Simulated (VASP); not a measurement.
Crystal: MoS2.

```
Mo S
1.0
     3.17302    0.00000    0.00000
    -1.58651    2.74792    0.00000
     0.00000    0.00000   12.43591
Mo S
2 4
Direct
  0.33333 0.66667 0.25000
  0.66667 0.33333 0.75000
  0.33333 0.66667 0.62490
  0.66667 0.33333 0.12490
  0.33333 0.66667 0.87510
  0.66667 0.33333 0.37510
```

Base run:

* Program: VASP 6.6.1
* Functional: LDA
* Potentials or basis: VASP PAW LDA potentials, release 64 (Mo_sv, S)
* Cutoff: 520 eV
* k mesh: 12 × 12 × 2
* Occupations: gaussian, width 0.01 eV
* Spin: no spin polarisation

Its results: band gap on the k mesh 0.87 eV (least direct gap 1.64 eV); pressure -5.1 GPa; largest force 0.306 eV/Å.

Question: The run is repeated on the same cell with these changes: functional from LDA to r2SCAN; potentials or basis from VASP PAW LDA potentials, release 64 (Mo_sv, S) to VASP PAW PBE potentials, release 64 (Mo_sv, S). What comes out?

Answer: Band gap on the k mesh 1.05 eV (least direct gap 1.75 eV); pressure 1.2 GPa; largest force 0.051 eV/Å.

Caveats: the cell stands under tension (at least some runs); the PAW data sets were made with another functional, which shifts forces and pressure a little (at least some runs).

A k mesh can miss the band edges.

Wall-clock times with 6 atoms in the input: LDA single point, 46 s; r2SCAN single point, 4.4 min. They ran on one MPI rank of Intel Xeon 6975P-C (Granite Rapids). Launch command: `mpirun -np 1 vasp_std > vasp.out`. This isn't a like-for-like benchmark. The hosts were shared, so the times are rough.
